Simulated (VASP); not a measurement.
# Mn (Fd-3m) in VASP: notebook

Runs on Mn. Level: BLYP. Tasks: single point, relaxation of cell and atoms.

Program: VASP 6.6.1. These are calculated values, not measurements. Logs are shortened: lines on timing, memory, paths and dates and some standing lists are left out, and cuts for length are marked.

### 1 The cell of the first run

The structure is cubic, space group Fd-3m (No. 227). Conventional cell: a = 5.016 Å, b = 5.016 Å, c = 5.016 Å, α = 90.00°, β = 90.00°, γ = 90.00°. Within 2.9 Å of Mn (site symmetry -43m) lie 4 Mn at 2.17 Å.

### 2 Single point, BLYP

The input, INCAR:

```
PREC     = Accurate       # precision mode
ENCUT    = 520            # plane-wave cutoff, eV
EDIFF    = 1E-6           # SCF threshold, eV
ISMEAR   = -1             # smearing method
SIGMA    = 0.1            # smearing width, eV
LREAL    = False          # projectors in reciprocal space
LASPH    = True           # aspherical terms in the spheres
NELM     = 80             # most SCF steps
ALGO     = Normal         # electronic algorithm
ISIF     = 2              # what is computed and relaxed
LWAVE    = False          # write WAVECAR
LCHARG   = True           # write CHGCAR
GGA      = B5             # functional
ALDAX    = 1.0          
AGGAX    = 1.0          
AGGAC    = 1.0          
ALDAC    = 0.0          
LELF     = True           # ELF
LVHAR    = True         
NBANDS   = 20             # bands
```

The input, KPOINTS:

```
regular mesh
0
Gamma
  18 18 18
```

The input, POSCAR:

```
Mn
1.0
    0.0000000000      2.5082440543      2.5082440543
    2.5082440543      0.0000000000      2.5082440543
    2.5082440543      2.5082440543      0.0000000000
Mn
2
Direct
    0.1250000000      0.1250000000      0.1250000000
    0.8750000000      0.8750000000      0.8750000000
```

Potentials or basis: VASP PAW PBE potentials, release 64 (Mn_pv).

Launch:

```console
$ cat potpaw_PBE.64/Mn_pv/POTCAR > POTCAR
$ mpirun -np 1 vasp_std > vasp.out
```

OUTCAR:

```text
PREC = Accurate
   ENCUT = 520
   EDIFF = 1E-6
   ISMEAR = -1
   LREAL = False
   LASPH = True
   NELM = 80
   ISIF = 2
   GGA = B5

 ion  position               nearest neighbor table
   1  0.125  0.125  0.125-   2 2.17   2 2.17   2 2.17   2 2.17
   2  0.875  0.875  0.875-   1 2.17   1 2.17   1 2.17   1 2.17

  LATTYP: Found a face centered cubic cell.
 ALAT       =     5.0164881086

  Lattice vectors:

 A1 = (   0.0000000000,   2.5082440543,   2.5082440543)
 A2 = (   2.5082440543,   0.0000000000,   2.5082440543)
 A3 = (   2.5082440543,   2.5082440543,   0.0000000000)

Analysis of symmetry for initial positions (statically):
=====================================================================
 Subroutine PRICEL returns:
 Original cell was already a primitive cell.

 Routine SETGRP: Setting up the symmetry group for a
 face centered cubic supercell.

 Subroutine GETGRP returns: Found 48 space group operations
 (whereof 12 operations were pure point group operations)
 out of a pool of 48 trial point group operations.

The static configuration has the point symmetry D_3d.
 The point group associated with its full space group is O_h .

Analysis of symmetry for dynamics (positions and initial velocities):
=====================================================================
 Subroutine PRICEL returns:
 Original cell was already a primitive cell.

 Routine SETGRP: Setting up the symmetry group for a
 face centered cubic supercell.

 Subroutine GETGRP returns: Found 48 space group operations
 (whereof 12 operations were pure point group operations)
 out of a pool of 48 trial point group operations.

The dynamic configuration has the point symmetry D_3d.
 The point group associated with its full space group is O_h .

 Subroutine INISYM returns: Found 48 space group operations
 (whereof 12 operations are pure point group operations),
 and found     1 'primitive' translations

----------------------------------------------------------------------------------------

                                     Primitive cell

  volume of cell :      31.5602

  direct lattice vectors                    reciprocal lattice vectors
     0.000000000  2.508244054  2.508244054    -0.199342643  0.199342643  0.199342643
     2.508244054  0.000000000  2.508244054     0.199342643 -0.199342643  0.199342643
     2.508244054  2.508244054  0.000000000     0.199342643  0.199342643 -0.199342643

  length of vectors
     3.547192759  3.547192759  3.547192759     0.345271586  0.345271586  0.345271586

  position of ions in fractional coordinates (direct lattice)
     0.125000000  0.125000000  0.125000000
     0.875000000  0.875000000  0.875000000

  ion indices of the primitive-cell ions
   primitive index   ion index
                 1           1
                 2           2

----------------------------------------------------------------------------------------

 KPOINTS: regular mesh

Automatic generation of k-mesh.
 Grid dimensions read from file:
 generate k-points for:   18   18   18

 Generating k-lattice:

  Cartesian coordinates                     Fractional coordinates (reciprocal lattice)
    -0.011074591  0.011074591  0.011074591     0.055555556  0.000000000  0.000000000
     0.011074591 -0.011074591  0.011074591     0.000000000  0.055555556  0.000000000
     0.011074591  0.011074591 -0.011074591     0.000000000  0.000000000  0.055555556

  Length of vectors
     0.019181755  0.019181755  0.019181755

  Shift w.r.t. Gamma in fractional coordinates (k-lattice)
     0.000000000  0.000000000  0.000000000

 Subroutine IBZKPT returns following result:
 ===========================================

 Found    195 irreducible k-points:

 Following reciprocal coordinates:
            Coordinates               Weight
  0.000000  0.000000  0.000000      1.000000
  0.055556  0.000000  0.000000      8.000000
  0.111111  0.000000  0.000000      8.000000
  0.166667  0.000000  0.000000      8.000000
  0.222222  0.000000  0.000000      8.000000
  0.277778  0.000000  0.000000      8.000000
[... 16 lines left out ...]
 -0.277778  0.055556  0.000000     24.000000
 -0.222222  0.055556  0.000000     24.000000
 [... further k-points ...]
   k-points           NKPTS =    195   k-points in BZ     NKDIM =    195   number of bands    NBANDS=     20
   number of dos      NEDOS =    301   number of ions     NIONS =      2
   total plane-waves  NPLWV =  21952
   dimension x,y,z NGX =    28 NGY =   28 NGZ =   28
   dimension x,y,z NGXF=    56 NGYF=   56 NGZF=   56
   ions per type =               2
   NGX,Y,Z   is equivalent  to a cutoff of  13.12, 13.12, 13.12 a.u.
   NGXF,Y,Z  is equivalent  to a cutoff of  26.25, 26.25, 26.25 a.u.
 SYSTEM =  unknown system
   PREC   = accura    normal or accurate (medium, high low for compatibility)
   ISTART =      0    job   : 0-new  1-cont  2-samecut
   ICHARG =      2    charge: 1-file 2-atom 10-const
   ISPIN  =      1    spin polarized calculation?
   LNONCOLLINEAR =      F non collinear calculations
   LSORBIT =      F    spin-orbit coupling
   LASPH  =      T    aspherical Exc in radial PAW
   ENCUT  =  520.0 eV  38.22 Ry    6.18 a.u.   6.60  6.60  6.60*2*pi/ulx,y,z
   NELM   =     80;   NELMIN=  2; NELMDL= -5     # of ELM steps
   EDIFF  = 0.1E-05   stopping-criterion for ELM
   LREAL  =      F    real-space projection
   EDIFFG = 0.1E-04   stopping-criterion for IOM
   NSW    =      0    number of steps for IOM
   IBRION =     -1    ionic relax: 0-MD 1-quasi-New 2-CG
   NFREE  =      0    steps in history (QN), initial steepest desc. (CG)
   ISIF   =      2    stress and relaxation
   ISYM   =      2    0-nonsym 1-usesym 2-fastsym
   POTIM  = 0.5000    time-step for ionic-motion
   TEBEG  =    0.0;   TEEND  =   0.0 temperature during run
   PSTRESS=    0.0 pullay stress
   NELECT =      26.0000    total number of electrons
   NUPDOWN=      -1.0000    fix difference up-down
   EMIN   =  10.00;   EMAX   =-10.00  energy-range for DOS
   EFERMI =   0.00;   METHOD = LEGACY
   ISMEAR =    -1;   SIGMA  =   0.10  broadening in eV -4-tet -1-fermi 0-gaus
   EFERMI_NEDOS =   21; number of points for ismear=-14 and -15
   IALGO  =     38    algorithm
   IMIX   =      4    mixing-type and parameters
     AMIX     =   0.40;   BMIX     =  1.00
     AMIX_MAG =   1.60;   BMIX_MAG =  1.00
  volume/ion in A,a.u.               =      15.78       106.49
  Fermi-wavevector in a.u.,A,eV,Ry     =   1.534686  2.900136 32.045267  2.355261
  Thomas-Fermi vector in A             =   2.641579
   LORBIT       =      0    0 simple, 1 ext, 2 COOP (PROOUT), +10 PAW based schemes
   GGA     = B5    functional components
   LHFCALC =     F    Hartree Fock is set to
   AEXX    =    0.0000 exact exchange contribution
   IVDW    =     0    specifies the selected vdW correction
   LEPSILON=     F    determine dielectric tensor
   LRPA    =     F    only Hartree local field effects (RPA)
 non-spin polarized calculation
  energy-cutoff  :      520.00
  volume of cell :       31.56
 maximum number of plane-waves:       877
   NGX = 13   NGY = 13   NGZ = 13

 number of electron      26.0000006 magnetization

 Free energy of the ion-electron system (eV)
  ---------------------------------------------------
  ext. energy  EPLUGINS =         0.00000000
  ---------------------------------------------------
  free energy    TOTEN  =       -13.65874301 eV

  energy without entropy =      -13.58504604  energy(sigma->0) =      -13.62189452

 E-fermi :   6.1522     XC(G=0): -10.8712

 val. band max:        6.1474034992   @ k =  -0.3333   0.2222   0.0000
 cond. band min:       6.1532031243   @ k =   0.1667   0.0556   0.0000
 fundamental gap:      0.0057996251
 Fermi energy:         6.1521881023

 k-point     1 :       0.0000    0.0000    0.0000
  band No.  band energies     occupation
      1     -41.5572      2.00000
      2     -41.5572      2.00000
      3     -41.5572      2.00000
      4     -40.9073      2.00000
      5     -40.9073      2.00000
      6     -40.9073      2.00000
[... 12 lines left out ...]
     19      20.4161      0.00000
     20      20.4162      0.00000

 k-point     2 :       0.0556    0.0000    0.0000
  band No.  band energies     occupation
      1     -41.5597      2.00000
      2     -41.5597      2.00000
      3     -41.5570      2.00000
      4     -40.9079      2.00000
      5     -40.9048      2.00000
      6     -40.9048      2.00000
[... 12 lines left out ...]
     19      19.8603      0.00000
     20      19.8603      0.00000

 k-point     3 :       0.1111    0.0000    0.0000
  band No.  band energies     occupation
      1     -41.5668      2.00000
      2     -41.5668      2.00000
      3     -41.5566      2.00000
      4     -40.9098      2.00000
      5     -40.8976      2.00000
      6     -40.8976      2.00000
[... 12 lines left out ...]
     19      19.2662      0.00000
     20      19.2662      0.00000

 k-point     4 :       0.1667    0.0000    0.0000
  band No.  band energies     occupation
      1     -41.5775      2.00000
      2     -41.5775      2.00000
      3     -41.5562      2.00000
      4     -40.9125      2.00000
      5     -40.8869      2.00000
      6     -40.8869      2.00000
[... 12 lines left out ...]
     19      18.7237      0.00000
     20      18.7237      0.00000

 k-point     5 :       0.2222    0.0000    0.0000
  band No.  band energies     occupation
      1     -41.5902      2.00000
      2     -41.5902      2.00000
      3     -41.5557      2.00000
      4     -40.9157      2.00000
      5     -40.8742      2.00000
      6     -40.8742      2.00000
[... 12 lines left out ...]
     19      18.2361      0.00000
     20      18.2361      0.00000

 k-point     6 :       0.2778    0.0000    0.0000
  band No.  band energies     occupation
      1     -41.6032      2.00000
      2     -41.6032      2.00000
      3     -41.5554      2.00000
      4     -40.9189      2.00000
      5     -40.8612      2.00000
      6     -40.8612      2.00000
[... 12 lines left out ...]
     19      17.8091      0.00000
     20      17.8091      0.00000

 k-point     7 :       0.3333    0.0000    0.0000
  band No.  band energies     occupation
      1     -41.6150      2.00000
      2     -41.6150      2.00000
      3     -41.5553      2.00000
      4     -40.9217      2.00000
      5     -40.8493      2.00000
      6     -40.8493      2.00000
[... 12 lines left out ...]
     19      17.4532      0.00000
     20      17.4532      0.00000
[... 277 lines left out ...]
 k-point    20 :      -0.4444    0.0556    0.0000
  band No.  band energies     occupation
      1     -41.6452      2.00000
      2     -41.6324      2.00000
      3     -41.5389      2.00000
      4     -40.9399      2.00000
      5     -40.8319      2.00000
      6     -40.8215      2.00000
[... 12 lines left out ...]
     19      16.4130      0.00000
     20      16.8891      0.00000

 k-point    21 :      -0.3889    0.0556    0.0000
  band No.  band energies     occupation
      1     -41.6416      2.00000
      2     -41.6260      2.00000
      3     -41.5399      2.00000
      4     -40.9380      2.00000
      5     -40.8382      2.00000
      6     -40.8249      2.00000
[... 12 lines left out ...]
     19      16.3664      0.00000
     20      17.2471      0.00000

 k-point    22 :      -0.3333    0.0556    0.0000
  band No.  band energies     occupation
      1     -41.6339      2.00000
      2     -41.6163      2.00000
      3     -41.5414      2.00000
      4     -40.9349      2.00000
      5     -40.8479      2.00000
      6     -40.8324      2.00000
[... 12 lines left out ...]
     19      16.4516      0.00000
     20      17.7129      0.00000

 k-point    23 :      -0.2778    0.0556    0.0000
  band No.  band energies     occupation
      1     -41.6227      2.00000
      2     -41.6043      2.00000
      3     -41.5434      2.00000
      4     -40.9307      2.00000
      5     -40.8599      2.00000
      6     -40.8432      2.00000
[... 12 lines left out ...]
     19      16.6572      0.00000
     20      18.2571      0.00000

 k-point    24 :      -0.2222    0.0556    0.0000
  band No.  band energies     occupation
      1     -41.6091      2.00000
      2     -41.5913      2.00000
      3     -41.5458      2.00000
      4     -40.9259      2.00000
      5     -40.8730      2.00000
      6     -40.8563      2.00000
[... 12 lines left out ...]
     19      16.9681      0.00000
     20      18.8432      0.00000

 [... further k-points ...]
[... 5 lines left out ...]
  --------------------------------------------------------------------------------------
  -------------------------------------------------------------------------------------
  Total        0.1078297      0.1078297      0.1078297     -0.0000000      0.0000000     -0.0000000
  in kB        5.4740604      5.4740604      5.4740604     -0.0000000      0.0000000     -0.0000000
  external PRESSURE =       5.4740604 kB  Pullay stress =       0.0000000 kB

 VOLUME and BASIS-vectors are now :
 -----------------------------------------------------------------------------
  energy-cutoff  :      520.00
  volume of cell :       31.56
      direct lattice vectors                 reciprocal lattice vectors
     0.000000000  2.508244054  2.508244054    -0.199342643  0.199342643  0.199342643
     2.508244054  0.000000000  2.508244054     0.199342643 -0.199342643  0.199342643
     2.508244054  2.508244054  0.000000000     0.199342643  0.199342643 -0.199342643

 POSITION                                       TOTAL-FORCE (eV/Angst)
 -----------------------------------------------------------------------------------
      0.62706      0.62706      0.62706        -0.000000     -0.000000     -0.000000
      4.38943      4.38943      4.38943         0.000000      0.000000      0.000000
 -----------------------------------------------------------------------------------
    total drift:                                0.000000      0.000000      0.000000

  FREE ENERGIE OF THE ION-ELECTRON SYSTEM (eV)
  ---------------------------------------------------
  free  energy   TOTEN  =       -13.6587430132 eV

  energy  without entropy=      -13.5850460362  energy(sigma->0) =      -13.62189452
```

Run time: 89 s. Hardware: 1 thread of Intel Xeon Platinum 8488C (Sapphire Rapids), shared host; peak memory 0.22 GiB.

Results:

```
Free energy            : -13.6587 eV
Pressure               : 0.5 GPa
Band gap on the k mesh : zero (band 13 reaches 6.51 eV, above the bottom of band 14 at 5.89 eV)
```

Caveat: the PAW data sets were made with another functional, which shifts forces and pressure a little; the run has no spin polarisation.

### 3 Single point, BLYP, collinear spin, antiferromagnetic start (volume scaled by 1.08)

The input, INCAR:

```
AGGAC = 1.0 ; AGGAX = 1.0
ALDAC = 0.0 ; ALDAX = 1.0
ALGO = Normal ; EDIFF = 1E-6
ENCUT = 520 ; GGA = B5
ISIF = 2 ; ISMEAR = -1
ISPIN = 2 ; LASPH = T
LCHARG = T ; LELF = T
LMAXMIX = 4 ; LORBIT = 11
LREAL = F ; LVHAR = T
LWAVE = F ; MAGMOM = 2.092 -2.092
NBANDS = 24 ; NELM = 150
PREC = Accurate ; SIGMA = 0.05
```

The input, KPOINTS:

```
k-points
0
Gamma
  12 12 12
```

The input, POSCAR:

```
Mn
1.0
    0.0000000000      2.6686825710      2.6686825710
    2.6686825710      0.0000000000      2.6686825710
    2.6686825710      2.6686825710      0.0000000000
Mn
2
Direct
    0.1250000000      0.1250000000      0.1250000000
    0.8750000000      0.8750000000      0.8750000000
```

Potentials or basis: VASP PAW PBE potentials, release 64 (Mn_pv).

Launch:

```console
$ cat potpaw_PBE.64/Mn_pv/POTCAR > POTCAR
$ mpirun -np 1 vasp_std > vasp.out
```

Run time: 5.7 min. Hardware: 1 thread of AMD EPYC 7R13, shared host; peak memory 0.2 GiB.

Results (log left out):

```
Free energy                                           : -13.8291 eV
Pressure                                              : -3.0 GPa
Band gap on the k mesh                                : zero (filled and empty bands overlap)
Net moment                                            : 0.00 μB per cell
Site moments                                          : Mn +2.58, -2.58 μB
Valence electrons inside the program's atomic spheres : Mn 11.76
```

Levels at points of the mesh, in eV from the Fermi level:
Spin up:
| k point | band 9 | band 10 | band 11 | band 12 | band 13 | band 14 | band 15 | band 16 | band 17 | band 18 |
| --- | --- | --- | --- | --- | --- | --- | --- | --- | --- | --- |
| (0.00, 0.00, 0.00) | -2.54 | -2.44 | -2.44 | -2.44 | 0.11 | 0.11 | 0.11 | 1.48 | 1.48 | 11.72 |
| (0.50, 0.00, 0.00) | -2.52 | -2.31 | -2.31 | -2.12 | -1.10 | 0.52 | 0.52 | 1.30 | 1.30 | 2.14 |
| (0.50, 0.50, 0.00) | -2.28 | -2.28 | -1.74 | -1.36 | -1.16 | 0.72 | 1.36 | 1.36 | 1.90 | 2.74 |
Spin down:
```
           k point  band 11  band 12  band 13  band 14  band 15  band 16
(0.00, 0.00, 0.00)    -2.44    -2.44     0.11     0.11     0.11     1.48
(0.50, 0.00, 0.00)    -2.31    -2.12    -1.10     0.52     0.52     1.30
(0.50, 0.50, 0.00)    -1.74    -1.36    -1.16     0.72     1.36     1.36
```

Caveat: the PAW data sets were made with another functional, which shifts forces and pressure a little.

### 4 Single point, BLYP, collinear spin, antiferromagnetic start (volume scaled by 1.12)

The input, INCAR:

```
SYSTEM = Mn
PREC = Accurate
ENCUT = 520
EDIFF = 1E-7
ISMEAR = -1
SIGMA = 0.05
LREAL = .False.
LASPH = .True.
NELM = 150
ALGO = Normal
ISIF = 2
LWAVE = .False.
LCHARG = .False.
ISPIN = 2
MAGMOM = 2.092 -2.092
LORBIT = 11
LMAXMIX = 4
GGA = B5
ALDAX = 1.0
AGGAX = 1.0
AGGAC = 1.0
ALDAC = 0.0
NBANDS = 24
```

The input, KPOINTS:

```
regular mesh
0
Gamma
  12 12 12
  0 0 0
```

The input, POSCAR:

```
Mn
1.0
    0.0000000000      2.7012306882      2.7012306882
    2.7012306882      0.0000000000      2.7012306882
    2.7012306882      2.7012306882      0.0000000000
Mn
2
Direct
    0.1250000000      0.1250000000      0.1250000000
    0.8750000000      0.8750000000      0.8750000000
```

Launch:

```console
$ cat potpaw_PBE.64/Mn_pv/POTCAR > POTCAR
$ mpirun -np 1 vasp_std > vasp.out
```

Wall time 7 min (1 thread of AMD EPYC 7R13, shared host); peak memory 0.2 GiB.

Results (log left out):

```yaml
Free_energy: -13.7993 eV
Pressure: -3.9 GPa
Band_gap_on_the_k_mesh: zero (filled and empty bands overlap)
Net_moment: 0.00 μB per cell
Site_moments: Mn +2.73, -2.73 μB
Valence_electrons_inside_the_program's_atomic_spheres: Mn 11.72
```

Levels at points of the mesh, in eV from the Fermi level:
Spin up:
| k point | band 9 | band 10 | band 11 | band 12 | band 13 | band 14 | band 15 | band 16 | band 17 | band 18 |
| --- | --- | --- | --- | --- | --- | --- | --- | --- | --- | --- |
| (0.00, 0.00, 0.00) | -2.56 | -2.49 | -2.49 | -2.49 | 0.10 | 0.10 | 0.10 | 1.40 | 1.40 | 11.30 |
| (0.50, 0.00, 0.00) | -2.56 | -2.35 | -2.35 | -2.11 | -1.14 | 0.48 | 0.48 | 1.24 | 1.24 | 2.01 |
| (0.50, 0.50, 0.00) | -2.32 | -2.32 | -1.84 | -1.38 | -1.22 | 0.73 | 1.29 | 1.29 | 1.77 | 2.60 |
Spin down:
| k point | band 9 | band 10 | band 11 | band 12 | band 13 | band 14 | band 15 | band 16 | band 17 | band 18 |
| --- | --- | --- | --- | --- | --- | --- | --- | --- | --- | --- |
| (0.00, 0.00, 0.00) | -2.56 | -2.49 | -2.49 | -2.49 | 0.10 | 0.10 | 0.10 | 1.40 | 1.40 | 11.30 |
| (0.50, 0.00, 0.00) | -2.56 | -2.35 | -2.35 | -2.11 | -1.14 | 0.48 | 0.48 | 1.24 | 1.24 | 2.01 |
| (0.50, 0.50, 0.00) | -2.32 | -2.32 | -1.84 | -1.38 | -1.22 | 0.73 | 1.29 | 1.29 | 1.77 | 2.60 |

Caveat: the PAW data sets were made with another functional, which shifts forces and pressure a little.

[end of part 1 of 2]
